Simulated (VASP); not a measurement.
Write the native input for VASP 6.6.1 that does the following.

```
Task                   : single point
Functional             : r2SCAN
Potentials or basis    : VASP PAW PBE potentials, release 64 (Sn_d, O)
Cutoff                 : 520 eV
k mesh                 : 12 × 12 × 12
Occupations            : gaussian, width 0.05 eV
Spin                   : no spin polarisation
Dipole correction      : no
Further INCAR settings : ALGO = Normal; EDIFF = 1e-06; NBANDS = 20
```

The system is SnO2.

```
CELL_PARAMETERS angstrom
1.61709 0.93363 5.01662
-1.61709 0.93363 5.01662
0.00000 -1.86726 5.01662
ATOMIC_POSITIONS crystal
Sn 0.50000 0.50000 0.50000
O 0.23717 0.23717 0.23717
O 0.76283 0.76283 0.76283
```

This cell differs from its parent crystal: strain +0.0450 x Voigt [0, 0, 1, 0, 0, 0].

These files were run (other wordings do the same):

POSCAR

```
SnO2
1.0
    1.6170930752      0.9336291223      5.0166192503
   -1.6170930752      0.9336291223      5.0166192503
    0.0000000000     -1.8672582446      5.0166192503
Sn O
1 2
Direct
    0.5000000000      0.5000000000      0.5000000000
    0.2371700000      0.2371700000      0.2371700000
    0.7628300000      0.7628300000      0.7628300000
```

INCAR.step1

```
ALGO = Normal
EDIFF = 1E-4
ENCUT = 520
GGA = PE
ISMEAR = 0
LASPH = T
LCHARG = F
LREAL = F
LWAVE = T
NBANDS = 20
NELM = 80
PREC = Accurate
SIGMA = 0.05
```

INCAR.step2

```
ALGO = Normal
EDIFF = 1E-6
ENCUT = 520
ISIF = 2
ISMEAR = 0
ISTART = 1
LASPH = T
LCHARG = F
LMIXTAU = T
LREAL = F
LWAVE = F
METAGGA = R2SCAN
NBANDS = 20
NELM = 80
PREC = Accurate
SIGMA = 0.05
```

KPOINTS

```
k-points
0
Gamma
  12 12 12
```

Potentials or basis: VASP PAW PBE potentials, release 64 (Sn_d, O).

Launch:

```console
$ cat potpaw_PBE.64/Sn_d/POTCAR potpaw_PBE.64/O/POTCAR > POTCAR
$ cp INCAR.step1 INCAR
$ mpirun -np 1 vasp_std > vasp.out
$ cp INCAR.step2 INCAR
$ mpirun -np 1 vasp_std > vasp.out
```

Results of the run:

The pressure is -9.5 GPa, the largest force is 1.156 eV/Å and the band gap on the k mesh is 2.43 eV (least direct gap 2.54 eV).

Caveat: the cell differs from its parent crystal (strain +0.0450 x Voigt [0, 0, 1, 0, 0, 0]); the cell stands under tension; the PAW data sets were made with another functional, which shifts forces and pressure a little; spin-orbit coupling is left out, which moves the levels of the heavy elements.

It took 17 min on 1 thread of Intel Xeon 8259CL, on a shared host, peak memory 0.37 GiB.
